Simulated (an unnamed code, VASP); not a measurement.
Two plane-wave programs on In27SbAs26

```xyz
54
Lattice="0.0000 9.0540 9.0540 9.0540 0.0000 9.0540 9.0540 9.0540 0.0000" Properties=species:S:1:pos:R:3 pbc="T T T"
In    0.0000    0.0000    0.0000
In    3.0180    3.0180    0.0000
In    6.0360    6.0360    0.0000
In    3.0180    0.0000    3.0180
In    6.0360    3.0180    3.0180
In    9.0540    6.0360    3.0180
In    6.0360    0.0000    6.0360
In    9.0540    3.0180    6.0360
In   12.0720    6.0360    6.0360
In    0.0000    3.0180    3.0180
In    3.0180    6.0360    3.0180
In    6.0360    9.0540    3.0180
In    3.0180    3.0180    6.0360
In    6.0360    6.0360    6.0360
In    9.0540    9.0540    6.0360
In    6.0360    3.0180    9.0540
In    9.0540    6.0360    9.0540
In   12.0720    9.0540    9.0540
In    0.0000    6.0360    6.0360
In    3.0180    9.0540    6.0360
In    6.0360   12.0720    6.0360
In    3.0180    6.0360    9.0540
In    6.0360    9.0540    9.0540
In    9.0540   12.0720    9.0540
In    6.0360    6.0360   12.0720
In    9.0540    9.0540   12.0720
In   12.0720   12.0720   12.0720
Sb    1.5090    1.5090    1.5090
As    4.5270    4.5270    1.5090
As    7.5450    7.5450    1.5090
As    4.5270    1.5090    4.5270
As    7.5450    4.5270    4.5270
As   10.5630    7.5450    4.5270
As    7.5450    1.5090    7.5450
As   10.5630    4.5270    7.5450
As   13.5810    7.5450    7.5450
As    1.5090    4.5270    4.5270
As    4.5270    7.5450    4.5270
As    7.5450   10.5630    4.5270
As    4.5270    4.5270    7.5450
As    7.5450    7.5450    7.5450
As   10.5630   10.5630    7.5450
As    7.5450    4.5270   10.5630
As   10.5630    7.5450   10.5630
As   13.5810   10.5630   10.5630
As    1.5090    7.5450    7.5450
As    4.5270   10.5630    7.5450
As    7.5450   13.5810    7.5450
As    4.5270    7.5450   10.5630
As    7.5450   10.5630   10.5630
As   10.5630   13.5810   10.5630
As    7.5450    7.5450   13.5810
As   10.5630   10.5630   13.5810
As   13.5810   13.5810   13.5810
```

Alike in both runs: task electric field gradients; functional PBE; k mesh 2 × 2 × 2; occupations fermi-dirac, width 0.01 eV; no spin polarisation.

|  | VASP | unnamed code |
| --- | --- | --- |
| version | VASP 6.6.1 | unnamed code |
| potentials or method | VASP PAW PBE potentials, release 64 (In_d, Sb, As) | plane-wave PAW, scalar-relativistic |
| plane-wave cutoff (eV) | 520 | 420 |
| valence electrons in the cell | 486 | 756 |

```csv
,VASP,unnamed code,unnamed code less VASP
pressure (GPa),5.1,5.0,-0.11
rms of the force components (eV/Å),0.217,0.219,+0.0018
size of Vzz on the site where it differs most (V/Å²),47.8,40.3,-7.52
```

Atom by atom the forces differ by 0.002 eV/Å (rms over components). VASP's potentials hold 486 valence electrons a cell and the unnamed code's 756, so a difference there can come from the potentials and not from the codes.

Neither program's run includes spin-orbit coupling.

Run times:

|  | VASP | unnamed code |
| --- | --- | --- |
| wall time | not given | 50 s |
| run on | 1 MPI rank | 4 threads |
| processor | AMD EPYC 7R13 (Zen 3) | AMD EPYC 9R14 (Zen 4) |
| GPUs | 1 NVIDIA H100 GPU | none |
| launch command | `mpirun -np 1 vasp_std > vasp.out` | `dft run input.yaml --threads 4 --pin off --max-ram 10240MiB --backend cpu --events-out ev --progress --plain --runs-dir out` |

Each run was timed once on a shared host, so it is rough. A run may also have computed things that aren't shown. The unnamed code was a development build. These times show the scale of the cost.
